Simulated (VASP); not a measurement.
## FeS2: single point with PBE

The system is FeS2.

```
CELL_PARAMETERS angstrom
5.40301 0.00000 0.00000
0.00000 5.40301 0.00000
0.00000 0.00000 5.40301
ATOMIC_POSITIONS crystal
Fe 0.00000 0.50000 0.50000
Fe 0.50000 0.50000 0.00000
Fe 0.50000 0.00000 0.50000
Fe 0.00000 0.00000 0.00000
S 0.38499 0.11501 0.88499
S 0.11501 0.88499 0.38499
S 0.88499 0.38499 0.11501
S 0.61501 0.61501 0.61501
S 0.38499 0.38499 0.38499
S 0.11501 0.61501 0.88499
S 0.88499 0.11501 0.61501
S 0.61501 0.88499 0.11501
```

* Program: VASP 6.6.1
* Task: single point
* Functional: PBE
* Potentials or basis: VASP PAW PBE potentials, release 64 (Fe, S)
* Cutoff: 600 eV
* k mesh: 6 × 6 × 6
* Occupations: gaussian, width 0.01 eV
* Spin: no spin polarisation
* Dipole correction: no
* Further INCAR settings: ALGO = Normal; EDIFF = 1e-06; NBANDS = 52

```yaml
Pressure: 0.4 GPa
Largest_force: 0.279 eV/Å
Band_gap_on_the_k_mesh: 0.64 eV (least direct gap 0.68 eV)
```

Forces on the atoms (eV/Å):
```
Fe   0.000  0.000  0.000
Fe   0.000  0.000  0.000
Fe   0.000  0.000  0.000
Fe   0.000  0.000  0.000
S   -0.161  0.161 -0.161
S    0.161 -0.161 -0.161
S   -0.161 -0.161  0.161
S    0.161  0.161  0.161
S   -0.161 -0.161 -0.161
S    0.161  0.161 -0.161
S   -0.161  0.161  0.161
S    0.161 -0.161  0.161
```

Levels at points of the mesh, in eV from the valence-band top:
| k point | band 36 | band 37 | band 38 | band 39 | band 40 | band 41 | band 42 | band 43 | band 44 | band 45 |
| --- | --- | --- | --- | --- | --- | --- | --- | --- | --- | --- |
| (0.00, 0.00, 0.00) | -0.31 | -0.31 | -0.31 | -0.31 | -0.04 | 0.64 | 1.56 | 1.56 | 1.56 | 3.23 |
| (0.50, 0.00, 0.00) | -0.36 | -0.14 | -0.14 | -0.01 | -0.01 | 1.57 | 1.57 | 1.75 | 1.75 | 2.40 |
| (0.50, 0.50, 0.00) | -0.39 | -0.12 | -0.12 | -0.12 | -0.12 | 1.88 | 1.88 | 1.88 | 1.88 | 1.91 |
| (0.50, 0.50, 0.50) | -1.00 | -0.34 | -0.34 | -0.34 | -0.34 | 1.46 | 1.46 | 1.46 | 1.46 | 2.44 |

It took 7.9 min on 1 thread of Oxide Virtual Turin-like Processor (shared host), peak memory 0.39 GiB.

A k mesh can miss the band edges. Spin polarisation is off, so any magnetic state and its effect on volume and gap are missing.
